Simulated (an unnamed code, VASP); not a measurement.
**One calculation of BiPt3, two programs**

The input INCAR:

```
SYSTEM = BiPt3
  PREC = Accurate
  ENCUT = 520
  EDIFF = 1E-6
  ISMEAR = -1
  SIGMA = 0.05
  LREAL = .False.
  LASPH = .True.
  NELM = 100
  ALGO = Fast
  ISIF = 2
  LWAVE = .False.
  LCHARG = .False.
  GGA = PE
  NBANDS = 30
```

File KPOINTS:

```
regular mesh
0
Gamma
  7 7 7
  0 0 0
```

The input POSCAR:

```
BiPt3
1.0
    4.1864950000      0.0000000000      0.0000000000
    0.0000000000      4.1864950000      0.0000000000
    0.0000000000      0.0000000000      4.1864950000
Bi Pt
1 3
Direct
    0.0056730000      0.0052450000     -0.0063450000
    0.4992390000      0.5073540000      0.0079490000
    0.4913290000      0.0051200000      0.4986350000
   -0.0041950000      0.4978480000      0.5059330000
```

Contents of input.yaml:

```yaml
crystal:
  lattice:
    - [4.186495, 0.0, 0.0]
    - [0.0, 4.186495, 0.0]
    - [0.0, 0.0, 4.186495]
  atoms:
    - { symbol: Bi, position: [0.005673, 0.005245, -0.006345] }
    - { symbol: Pt, position: [0.499239, 0.507354, 0.007949] }
    - { symbol: Pt, position: [0.491329, 0.00512, 0.498635] }
    - { symbol: Pt, position: [-0.004195, 0.497848, 0.505933] }
hamiltonian:
  xc: pbe
  pseudopotentials: { kind: paw }
kpoints:
  mp_grid: { grid: [7, 7, 7] }
scf:
  occupations: { method: fermi_dirac, width: 0.05 }
output:
  forces: true
  stress: true
  eigenvalues: true
```

Change from the starting cell: atoms moved at random, drawn with an rms of 0.05 Å.

Alike in both runs: task single point; functional PBE; k mesh 7 × 7 × 7; occupations fermi-dirac, width 0.05 eV; no spin polarisation.

|  | VASP | unnamed code |
| --- | --- | --- |
| version | VASP 6.6.1 | unnamed code |
| potentials or method | VASP PAW PBE potentials, release 64 (Bi_d, Pt) | unnamed-code PAW |
| plane-wave cutoff (eV) | 520 | 420 |
| valence electrons in the cell | 45 | 69 |

VASP gave:

```
gap on the k mesh at the Fermi level (eV)                     : none
pressure (GPa)                                                : -1.1
traceless stress, the component that is largest in VASP (GPa) : -0.07
rms of the force components (eV/Å)                            : 0.097
```

Question: What did the unnamed code give for the same quantities?

Answer: gap on the k mesh at the Fermi level (eV): none; pressure (GPa): -1.0; traceless stress, the component that is largest in VASP (GPa): -0.07; rms of the force components (eV/Å): 0.096.

Atom by atom the forces differ by 0.001 eV/Å (rms over components). A gap of «none» marks a metal or a gap that the smearing closes. VASP's potentials hold 45 valence electrons a cell and the unnamed code's 69, so a difference there can come from the potentials and not from the codes.

Spin-orbit coupling is off throughout.

Time and hardware:

|  | VASP | unnamed code |
| --- | --- | --- |
| wall time | not given | 22 s |
| run on | 1 core | 2 threads |
| processor | Intel Xeon 6975P-C (Granite Rapids) | Arm Neoverse V1 |
| launch command | `mpirun -np 1 vasp_std > vasp.out` | `dft run input.yaml --threads 2 --pin off --max-ram 5120MiB --backend cpu --events-out ev --progress --plain --runs-dir out` |

Each run was timed once on a host shared with other jobs, which can slow it. A time includes anything else that the run computed. The unnamed code was a development build. These times show the scale of the cost.
